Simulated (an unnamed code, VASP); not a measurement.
# Two plane-wave programs on P

```xyz
4
Lattice="3.2844 0.0000 0.0000 0.0000 34.8747 0.0000 0.0000 0.0000 4.4369" Properties=species:S:1:pos:R:3 pbc="T T T"
P     0.2546   34.0722    2.5850
P     0.0000    1.0571    1.8519
P     1.6422    1.0571    0.3666
P     1.6422   33.8176    4.0703
```

Alike in both runs: task single point; functional PBEsol; k mesh 8 × 1 × 6; occupations gaussian, width 0.05 eV; no spin polarisation.

|  | VASP | unnamed code |
| --- | --- | --- |
| version | VASP 6.6.1 | unnamed code |
| potentials or method | VASP PAW PBE potentials, release 64 (P) | scalar-relativistic, plane waves, PAW |
| plane-wave cutoff (eV) | 520 | 420 |
| valence electrons in the cell | 20 | 20 |

The unnamed code gave:

- gap on the k mesh at the Fermi level (eV): 0.86
- least direct gap on the mesh (eV): 0.92
- rms of the force components (eV/Å): 1.768

Q: Which values does VASP return?

A: gap on the k mesh at the Fermi level (eV): 0.89; least direct gap on the mesh (eV): 0.93; rms of the force components (eV/Å): 1.756.

VASP's potentials were made for PBE, not for PBEsol. Atom by atom the forces differ by 0.019 eV/Å (rms over components).

Cost of the runs:

- unnamed code: 13 s of wall time on 1 thread of an Intel Xeon Platinum 8488C (Sapphire Rapids), started by `dft run input.yaml --threads 1 --pin off --max-ram 2560MiB --backend cpu --events-out ev --progress --plain --runs-dir out`.

Each time is that of a single run on a shared host, so it is rough. A run may also have computed things that aren't shown. The unnamed code was a development build.
